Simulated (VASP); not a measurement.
Si2Ge:

```xyz
3
Lattice="2.0618 1.1904 4.0762 -2.0618 1.1904 4.0762 0.0000 -2.3808 4.0762" Properties=species:S:1:pos:R:3 pbc="T T T"
Si    0.0000    0.0000    1.7701
Si    0.0000    0.0000    8.4345
Ge    0.0000    0.0000    6.7528
```

The cell was generated, and may not be a known phase.

- Program: VASP 6.6.1
- Task: relaxation of cell and atoms
- Functional: PBE
- Potentials or basis: VASP PAW PBE potentials, release 64 (Si, Ge_d)
- Cutoff: 500 eV
- k mesh: 6 × 6 × 6
- Occupations: gaussian, width 0.2 eV
- Spin: no spin polarisation

At the start: pressure 33.7 GPa; volume 20.01 Å³/atom.

Question: Where does the relaxation end?

Answer: Over 29 steps the energy falls by 2059.5 meV/atom and the volume is 20.21 Å³/atom (+1.0 %); space group R3m (No. 160, to 0.1 Å) before and after.

Step by step:
```csv
step,energy change (eV),largest force (eV/Å),pressure (GPa),volume (Å³)
1,0.0000,25.8440,33.73,60.03
2,-2.3620,1.1449,13.33,93.66
3,-2.5274,1.0257,14.01,92.09
4,-2.7073,0.8669,14.41,90.56
5,-4.0709,1.0702,9.64,75.89
6,-4.8748,1.8420,4.17,68.11
7,-5.3329,1.8054,2.23,64.11
8,-5.4998,1.4136,2.17,62.08
9,-5.5316,1.1762,2.59,61.05
10,-5.5317,1.1787,2.63,60.97
11,-5.5317,1.1782,2.62,60.99
12,-5.6327,1.0066,-0.29,63.45
13,-5.6814,0.7739,-3.13,66.43
14,-5.7592,0.6469,-2.85,66.03
15,-5.9244,0.3167,-1.89,64.76
16,-5.8409,1.1201,1.90,61.96
17,-5.9602,0.5029,-1.09,63.86
18,-5.9951,0.5738,0.14,62.63
19,-6.0363,0.7140,3.28,59.95
20,-6.0531,0.6572,3.17,59.99
21,-6.0963,0.4700,2.77,60.08
22,-6.1542,0.1993,1.49,60.19
23,-6.0651,1.3461,-1.90,60.17
24,-6.1614,0.2922,0.70,60.21
25,-6.1680,0.2558,0.19,60.55
26,-6.1709,0.2429,-0.42,60.99
27,-6.1736,0.1989,-0.16,60.82
28,-6.1765,0.1225,0.54,60.35
29,-6.1786,0.0287,0.26,60.64
```

Final structure:
```cif
data_structure
_symmetry_space_group_name_H-M 'P 1'
_symmetry_Int_Tables_number 1
_cell_length_a 5.4552
_cell_length_b 5.4552
_cell_length_c 5.4552
_cell_angle_alpha 40.078
_cell_angle_beta 40.078
_cell_angle_gamma 40.078
_cell_volume 60.64
loop_
_atom_site_label
_atom_site_type_symbol
_atom_site_fract_x
_atom_site_fract_y
_atom_site_fract_z
_atom_site_occupancy
Si1 Si 0.11952 0.11952 0.11952 1
Si2 Si 0.71462 0.71462 0.71462 1
Ge1 Ge 0.55256 0.55256 0.55256 1
```

Caveat: a cell axis changed by over 15 % at a fixed basis, so the end point is rough.

Run time: the PBE cell relaxation behind this (3 atoms in its input) needed 14 min (wall time) on one MPI rank of Intel Xeon 8481C. The command was `mpirun -np 1 vasp_std > vasp.out`. The host was shared with other jobs, which can slow a run.
